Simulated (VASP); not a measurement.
# Ge32H18S in VASP: single point with PBE+D3(BJ)

Aim: the single point of Ge32H18S with PBE+D3(BJ).

Program: VASP 6.6.1. These are calculated values, not measurements. Logs are shortened: lines on timing, memory, paths and dates and some standing lists are left out, and cuts for length are marked.

## Step 1: The cell of the first run

The cell holds a slab with vacuum, 51 atoms: a = 11.316 Å, b = 11.316 Å, c = 20.913 Å, α = 90.00°, β = 90.00°, γ = 90.00°.

## Step 2: Single point, PBE+D3(BJ)

INCAR

```
SYSTEM = Ge32H18S
  PREC = Accurate
  ENCUT = 410
  EDIFF = 1E-6
  ISMEAR = 0
  SIGMA = 0.03
  LREAL = Auto
  LASPH = .True.
  NELM = 120
  ALGO = Normal
  ISIF = 2
  LWAVE = .False.
  LCHARG = .False.
  GGA = PE
  IVDW = 12
  NBANDS = 267
  GGA_COMPAT = .False.
  NELMDL = -8
```

KPOINTS

```
regular mesh
0
Gamma
  1 1 1
  0 0 0
```

POSCAR

```
Ge32H18S
1.0
    8.0016200000      8.0016200000      0.0000000000
   -8.0016200000      8.0016200000      0.0000000000
    0.0000000000      0.0000000000     20.9129000000
Ge H S
32 18 1
Direct
   -0.3140485302      0.3103851470      0.3424621645
   -0.1875676426     -0.3128146550      0.3416775292
    0.0369158370     -0.0370551838      0.3774655834
    0.3122782637      0.1882964950      0.3414134338
   -0.0369835108     -0.4686828417      0.3825813732
    0.1922500069     -0.1944868039      0.3463517255
    0.4612824028      0.0316549024      0.3812381353
    0.5352877917     -0.5344325899      0.3829691243
   -0.1232604148      0.3846517330      0.3022007469
   -0.1148546794     -0.1218296420      0.3022689345
    0.1216740485      0.1152484747      0.3016822153
    0.3875624561      0.3797350412      0.3035362862
    0.1122087152     -0.3824796104      0.3041797168
    0.3774601893     -0.1140606527      0.3003599692
    0.6133534209      0.1176814195      0.3045108043
    0.6207873531     -0.3863210825      0.3030015923
   -0.0003065004      0.2506274354      0.2347844632
    0.0018543120     -0.2524488166      0.2293743096
    0.2509841132     -0.0000816710      0.2281300059
    0.5008566390      0.2488294245      0.2292652860
    0.2500081234     -0.5004274134      0.2358195181
    0.5003859219     -0.2502262042      0.2350607520
    0.7494386137     -0.0007938392      0.2351196630
    0.7496718165     -0.4996409477      0.2284678356
   -0.1250000000      0.1250000000      0.1644629870
   -0.1250000000     -0.3750000000      0.1644629870
    0.1250000000     -0.1250000000      0.1644629870
    0.3750000000      0.1250000000      0.1644629870
    0.1250000000     -0.6250000000      0.1644629870
    0.3750000000     -0.3750000000      0.1644629870
    0.6250000000     -0.1250000000      0.1644629870
    0.6250000000     -0.6250000000      0.1644629870
   -0.0489780195      0.0489780195      0.1195430093
   -0.2010219805      0.2010219805      0.1195430093
   -0.0489780195     -0.4510219805      0.1195430093
   -0.2010219805     -0.2989780195      0.1195430093
    0.2010219805     -0.2010219805      0.1195430093
    0.0489780195     -0.0489780195      0.1195430093
    0.4510219805      0.0489780195      0.1195430093
    0.2989780195      0.2010219805      0.1195430093
    0.2010219805     -0.7010219805      0.1195430093
    0.0489780195     -0.5489780195      0.1195430093
    0.4510219805     -0.4510219805      0.1195430093
    0.2989780195     -0.2989780195      0.1195430093
    0.7010219805     -0.2010219805      0.1195430093
    0.5489780195     -0.0489780195      0.1195430093
    0.7010219805     -0.7010219805      0.1195430093
    0.5489780195     -0.5489780195      0.1195430093
    0.1532507167     -0.1195256711      0.4684486131
    0.3273353396     -0.1099499851      0.4565166476
    0.2462455103     -0.1993904984      0.4648529377
```

Potentials or basis: VASP PAW PBE potentials, release 64 (Ge_d, H, S).

Command:

```console
> cat potpaw_PBE.64/Ge_d/POTCAR potpaw_PBE.64/H/POTCAR potpaw_PBE.64/S/POTCAR > POTCAR
> mpirun -np 1 vasp_gam > vasp.out
```

OUTCAR:

```text
SYSTEM = Ge32H18S
   PREC = Accurate
   ENCUT = 410
   EDIFF = 1E-6
   ISMEAR = 0
   LREAL = Auto
   LASPH = .True.
   NELM = 120
   ISIF = 2
   GGA = PE
   IVDW = 12
   NELMDL = -8
 IVDW          = 12

 ion  position               nearest neighbor table
   1  0.686  0.310  0.342-  15 2.46   9 2.47   8 2.59
   2  0.812  0.687  0.342-  10 2.45  16 2.46   5 2.60
   3  0.037  0.963  0.377-  10 2.52  11 2.53   6 2.59
   4  0.312  0.188  0.341-  11 2.45  12 2.46   7 2.58
   5  0.963  0.531  0.383-  13 2.55   9 2.56   2 2.60
   6  0.192  0.806  0.346-  13 2.47  14 2.48  51 2.55   3 2.59
   7  0.461  0.032  0.381-  14 2.55  15 2.55   4 2.58
   8  0.535  0.466  0.383-  12 2.55  16 2.56   1 2.59
   9  0.877  0.385  0.302-   1 2.47  24 2.48  17 2.49   5 2.56
  10  0.885  0.878  0.302-   2 2.45  23 2.49  18 2.50   3 2.52
  11  0.122  0.115  0.302-   4 2.45  17 2.49  19 2.49   3 2.53
  12  0.388  0.380  0.304-   4 2.46  20 2.50  21 2.50   8 2.55
  13  0.112  0.618  0.304-   6 2.47  18 2.48  21 2.50   5 2.55
  14  0.377  0.886  0.300-  19 2.45   6 2.48  22 2.48   7 2.55
[... 16 lines left out ...]
  31  0.625  0.875  0.164-  45 1.54  46 1.54  23 2.48  22 2.49
  32  0.625  0.375  0.164-  47 1.54  48 1.54  24 2.41  20 2.42
  33  0.951  0.049  0.120-  25 1.54
  34  0.799  0.201  0.120-  25 1.54
  35  0.951  0.549  0.120-  26 1.54
  36  0.799  0.701  0.120-  26 1.54
  37  0.201  0.799  0.120-  27 1.54
  38  0.049  0.951  0.120-  27 1.54
[... 10 lines left out ...]
  49  0.153  0.880  0.468-  51 1.39
  50  0.327  0.890  0.457-  51 1.38
  51  0.246  0.801  0.465-  50 1.38  49 1.39   6 2.55

  LATTYP: Found a simple tetragonal cell.
 ALAT       =    11.3159995250
 C/A-ratio  =     1.8480824388

  Lattice vectors:

 A1 = (   8.0016200000,   8.0016200000,   0.0000000000)
 A2 = (  -8.0016200000,   8.0016200000,   0.0000000000)
 A3 = (   0.0000000000,   0.0000000000,  20.9129000000)

Analysis of symmetry for initial positions (statically):
=====================================================================
 Subroutine PRICEL returns:
 Original cell was already a primitive cell.

 Routine SETGRP: Setting up the symmetry group for a
 simple tetragonal supercell.

 Subroutine GETGRP returns: Found  1 space group operations
 (whereof  1 operations were pure point group operations)
 out of a pool of 16 trial point group operations.

The static configuration has the point symmetry C_1 .

Analysis of symmetry for dynamics (positions and initial velocities):
=====================================================================
 Subroutine PRICEL returns:
 Original cell was already a primitive cell.

 Routine SETGRP: Setting up the symmetry group for a
 simple tetragonal supercell.

 Subroutine GETGRP returns: Found  1 space group operations
 (whereof  1 operations were pure point group operations)
 out of a pool of 16 trial point group operations.

The dynamic configuration has the point symmetry C_1 .

 Subroutine INISYM returns: Found  1 space group operations
 (whereof  1 operations are pure point group operations),
 and found     1 'primitive' translations

----------------------------------------------------------------------------------------

                                     Primitive cell

  volume of cell :    2677.9354

  direct lattice vectors                    reciprocal lattice vectors
     8.001620000  8.001620000  0.000000000     0.062487346  0.062487346  0.000000000
    -8.001620000  8.001620000  0.000000000    -0.062487346  0.062487346  0.000000000
     0.000000000  0.000000000 20.912900000     0.000000000  0.000000000  0.047817376

  length of vectors
    11.315999525 11.315999525 20.912900000     0.088370453  0.088370453  0.047817376

  position of ions in fractional coordinates (direct lattice)
     0.685951470  0.310385147  0.342462164
     0.812432357  0.687185345  0.341677529
     0.036915837  0.962944816  0.377465583
     0.312278264  0.188296495  0.341413434
     0.963016489  0.531317158  0.382581373
     0.192250007  0.805513196  0.346351725
[... 43 lines left out ...]
     0.327335340  0.890050015  0.456516648
     0.246245510  0.800609502  0.464852938

  ion indices of the primitive-cell ions
   primitive index   ion index
                 1           1
                 2           2
                 3           3
                 4           4
                 5           5
                 6           6
[... 43 lines left out ...]
                50          50
                51          51

----------------------------------------------------------------------------------------

 KPOINTS: regular mesh

Automatic generation of k-mesh.
 Grid dimensions read from file:
 generate k-points for:    1    1    1

 Generating k-lattice:

  Cartesian coordinates                     Fractional coordinates (reciprocal lattice)
     0.062487346  0.062487346  0.000000000     1.000000000  0.000000000  0.000000000
    -0.062487346  0.062487346  0.000000000     0.000000000  1.000000000  0.000000000
     0.000000000  0.000000000  0.047817376     0.000000000  0.000000000  1.000000000

  Length of vectors
     0.088370453  0.088370453  0.047817376

  Shift w.r.t. Gamma in fractional coordinates (k-lattice)
     0.000000000  0.000000000  0.000000000

 Subroutine IBZKPT returns following result:
 ===========================================

 Found      1 irreducible k-points:

 Following reciprocal coordinates:
            Coordinates               Weight
  0.000000  0.000000  0.000000      1.000000
   k-points           NKPTS =      1   k-points in BZ     NKDIM =      1   number of bands    NBANDS=    267
   number of dos      NEDOS =    301   number of ions     NIONS =     51
   total plane-waves  NPLWV = 896000
   dimension x,y,z NGX =    80 NGY =   80 NGZ =  140
   dimension x,y,z NGXF=   160 NGYF=  160 NGZF=  280
   ions per type =              32  18   1
   NGX,Y,Z   is equivalent  to a cutoff of  11.75, 11.75, 11.13 a.u.
   NGXF,Y,Z  is equivalent  to a cutoff of  23.51, 23.51, 22.26 a.u.
 SYSTEM =  Ge32H18S
   PREC   = accura    normal or accurate (medium, high low for compatibility)
   ISTART =      0    job   : 0-new  1-cont  2-samecut
   ICHARG =      2    charge: 1-file 2-atom 10-const
   ISPIN  =      1    spin polarized calculation?
   LNONCOLLINEAR =      F non collinear calculations
   LSORBIT =      F    spin-orbit coupling
   LASPH  =      T    aspherical Exc in radial PAW
   ENCUT  =  410.0 eV  30.13 Ry    5.49 a.u.  18.68 18.68 34.53*2*pi/ulx,y,z
   NELM   =    120;   NELMIN=  2; NELMDL= -8     # of ELM steps
   EDIFF  = 0.1E-05   stopping-criterion for ELM
   LREAL  =      T    real-space projection
   EDIFFG = 0.1E-04   stopping-criterion for IOM
   NSW    =      0    number of steps for IOM
   IBRION =     -1    ionic relax: 0-MD 1-quasi-New 2-CG
   NFREE  =      0    steps in history (QN), initial steepest desc. (CG)
   ISIF   =      2    stress and relaxation
   ISYM   =      2    0-nonsym 1-usesym 2-fastsym
   POTIM  = 0.5000    time-step for ionic-motion
   TEBEG  =    0.0;   TEEND  =   0.0 temperature during run
   PSTRESS=    0.0 pullay stress
   NELECT =     472.0000    total number of electrons
   NUPDOWN=      -1.0000    fix difference up-down
   EMIN   =  10.00;   EMAX   =-10.00  energy-range for DOS
   EFERMI =   0.00;   METHOD = LEGACY
   ISMEAR =     0;   SIGMA  =   0.03  broadening in eV -4-tet -1-fermi 0-gaus
   EFERMI_NEDOS =   21; number of points for ismear=-14 and -15
   IALGO  =     38    algorithm
   IMIX   =      4    mixing-type and parameters
     AMIX     =   0.40;   BMIX     =  1.00
     AMIX_MAG =   1.60;   BMIX_MAG =  1.00
  volume/ion in A,a.u.               =      52.51       354.35
  Fermi-wavevector in a.u.,A,eV,Ry     =   0.917886  1.734553 11.463111  0.842515
  Thomas-Fermi vector in A             =   2.042906
   LORBIT       =      0    0 simple, 1 ext, 2 COOP (PROOUT), +10 PAW based schemes
   GGA     = PE    functional components
   LHFCALC =     F    Hartree Fock is set to
   AEXX    =    0.0000 exact exchange contribution
   IVDW    =    12    specifies the selected vdW correction
   LEPSILON=     F    determine dielectric tensor
   LRPA    =     F    only Hartree local field effects (RPA)
 non-spin polarized calculation
 Gauss-broadening in eV      SIGMA  =   0.03
  energy-cutoff  :      410.00
  volume of cell :     2677.94
 maximum number of plane-waves:     25277
 NGX is ok and might be reduce to    80

 number of electron     472.0000301 magnetization

 Free energy of the ion-electron system (eV)
  ---------------------------------------------------
  ext. energy  EPLUGINS =         0.00000000
  ---------------------------------------------------
  free energy    TOTEN  =      -196.60104992 eV

  energy without entropy =     -196.60104992  energy(sigma->0) =     -196.60104992

 E-fermi :  -1.9206     XC(G=0):  -3.7288

 val. band max:       -2.1065588491   @ k =   0.0000   0.0000   0.0000
 cond. band min:      -1.5683134102   @ k =   0.0000   0.0000   0.0000
 fundamental gap:      0.5382454389
 Fermi energy:        -1.9205620503

 k-point     1 :       0.0000    0.0000    0.0000
  band No.  band energies     occupation
      1     -26.5699      2.00000
      2     -26.5527      2.00000
      3     -26.5262      2.00000
      4     -26.5039      2.00000
      5     -26.4900      2.00000
      6     -26.4857      2.00000
[... 240 lines left out ...]
    247       0.2845      0.00000
    248       0.4277      0.00000
 [bands above 248 left out]

------------------------ aborting loop because EDIFF is reached ----------------------------------------

 Edisp (eV)   -7.15881

 E8    (eV) :    -3.1815

  FORCE on cell =-STRESS in cart. coord.  units (eV):
  Direction    XX          YY          ZZ          XY          YZ          ZX
  --------------------------------------------------------------------------------------
  -------------------------------------------------------------------------------------
  Total      11.15669     3.27606    -2.16409    -0.38693     0.29332     0.66235
  in kB       6.67492     1.96003    -1.29475    -0.23149     0.17549     0.39627
  external pressure =        2.45 kB  Pullay stress =        0.00 kB

 VOLUME and BASIS-vectors are now :
 -----------------------------------------------------------------------------
  energy-cutoff  :      410.00
  volume of cell :     2677.94
      direct lattice vectors                 reciprocal lattice vectors
     8.001620000  8.001620000  0.000000000     0.062487346  0.062487346  0.000000000
    -8.001620000  8.001620000  0.000000000    -0.062487346  0.062487346  0.000000000
     0.000000000  0.000000000 20.912900000     0.000000000  0.000000000  0.047817376

 POSITION                                       TOTAL-FORCE (eV/Angst)
 -----------------------------------------------------------------------------------
      3.00514      7.97231      7.16188         0.004328     -0.003150      0.000250
      1.00218     11.99937      7.14547        -0.001329      0.002146     -0.006632
     -7.40973      8.00050      7.89390        -0.031606     -0.005349      0.039900
      0.99206      4.00541      7.13994        -0.006005     -0.013981     -0.008553
      3.45429     11.95709      8.00089         0.000254      0.000496      0.003978
     -4.90710      7.98372      7.24322        -0.016509      0.005565     -0.017961
[... 43 lines left out ...]
     -4.50263      9.74106      9.54709         0.035889     -0.015368     -0.013062
     -4.43581      8.37654      9.72142        -0.035602      0.053462      0.013794
 -----------------------------------------------------------------------------------
    total drift:                               -0.000592      0.000987      0.011909

  FREE ENERGIE OF THE ION-ELECTRON SYSTEM (eV)
  ---------------------------------------------------
  free  energy   TOTEN  =      -203.7598604802 eV

  energy  without entropy=     -203.7598604802  energy(sigma->0) =     -203.75986048
```

It took 63 min on 1 thread of Intel Xeon 8259CL, shared host; peak memory 1.6 GiB.

Results:

```
Free energy                : -203.7599 eV
Largest force              : 0.605 eV/Å
Dispersion energy per atom : -0.140 eV
```

Forces in eV/Å, atoms in the order of the input:
```
Ge   0.004 -0.003  0.000
Ge  -0.001  0.002 -0.007
Ge  -0.032 -0.005  0.040
Ge  -0.006 -0.014 -0.009
Ge   0.000  0.000  0.004
Ge  -0.017  0.006 -0.018
Ge  -0.002 -0.004  0.005
Ge  -0.003 -0.002  0.005
Ge  -0.004 -0.003 -0.002
Ge   0.004  0.008 -0.007
Ge  -0.005 -0.015  0.002
Ge   0.005 -0.007 -0.011
Ge  -0.001  0.001 -0.002
Ge  -0.009 -0.008 -0.007
Ge   0.001  0.000  0.001
Ge  -0.002 -0.001  0.002
Ge   0.003  0.003  0.004
Ge  -0.008 -0.006 -0.009
Ge  -0.004  0.018 -0.004
Ge  -0.004  0.002 -0.004
Ge  -0.001  0.000 -0.001
Ge  -0.004 -0.001  0.002
Ge   0.008 -0.004  0.004
Ge   0.001  0.006 -0.002
Ge  -0.189 -0.008  0.539
Ge   0.065  0.074 -0.529
Ge  -0.076 -0.043 -0.473
Ge   0.034  0.032 -0.604
Ge   0.125  0.008  0.516
Ge  -0.157 -0.019  0.569
Ge   0.139 -0.028  0.473
Ge  -0.070 -0.011 -0.522
H    0.026 -0.023  0.019
H    0.094 -0.008  0.011
H   -0.059 -0.023 -0.047
H    0.096  0.017 -0.001
H   -0.087  0.000 -0.007
H    0.053 -0.035 -0.044
H   -0.059  0.023 -0.046
H    0.108  0.063 -0.014
H   -0.089 -0.007  0.025
H   -0.012  0.031  0.012
H    0.023 -0.015  0.014
H    0.085 -0.007  0.021
H   -0.084  0.012  0.022
H   -0.012 -0.022  0.017
H   -0.085 -0.006  0.003
H    0.053 -0.041 -0.025
H    0.156  0.023  0.084
H    0.036 -0.015 -0.013
S   -0.036  0.053  0.014
```

Caveat: the k points lie up to 0.56 Å⁻¹ apart; there is no dipole correction, which matters where the two faces differ.
